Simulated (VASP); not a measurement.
System: Si8O15 (a cell with a defect).

```
Si O
1.0
     0.00000    5.08139    7.09441
     5.08139    0.00000    7.09441
     5.08139    5.08139    0.00000
Si O
8 15
Direct
  0.26810 0.23102 0.46139
  0.74620 0.74156 0.98772
  0.10184 0.64904 0.12161
  0.58729 0.15416 0.64235
  0.41320 0.81047 0.40322
  0.89540 0.35628 0.85719
  0.99144 0.99781 0.28367
  0.47308 0.55047 0.73110
  0.08585 0.25177 0.66587
  0.60527 0.70243 0.21009
  0.49923 0.34527 0.73616
  0.02831 0.79310 0.27181
  0.42239 0.24794 0.50733
  0.90312 0.75920 0.02702
  0.19991 0.92268 0.33186
  0.68150 0.46773 0.78966
  0.93073 0.17636 0.07012
  0.40484 0.99933 0.41601
  0.88595 0.53817 0.88577
  0.28042 0.65419 0.92481
  0.80987 0.08688 0.48554
  0.17585 0.41466 0.25817
  0.60488 0.95829 0.82969
```

Base run:

```yaml
Program: VASP 6.6.1
Functional: r2SCAN
Potentials_or_basis: VASP PAW PBE potentials, release 64 (Si, O)
Cutoff: 580 eV
k_mesh: 1 × 1 × 1, shifted
Occupations: fermi-dirac, width 0.01 eV
Spin: no spin polarisation
```

Its results: band gap on the k mesh 6.26 eV; pressure -4.9 GPa; largest force 0.315 eV/Å.

Question: The run is repeated on the same cell with these changes: functional from r2SCAN to PBE; cutoff from 580 eV to 520 eV; occupations from fermi-dirac, width 0.01 eV to gaussian, width 0.01 eV. What comes out?

Answer: Band gap on the k mesh 5.76 eV; pressure -0.7 GPa; largest force 0.047 eV/Å.

Caveats: the PAW data sets were made with another functional, which shifts forces and pressure a little (at least some runs).

A k mesh can miss the band edges.

Wall times with 23 atoms in the input: PBE single point, 6 min; r2SCAN single point, 19 min. They ran on one MPI rank of Intel Xeon 8481C. Launch command: `mpirun -np 1 vasp_std > vasp.out`. The times give a sense of scale, and aren't a controlled comparison. The hosts were shared with other jobs, which can slow a run.
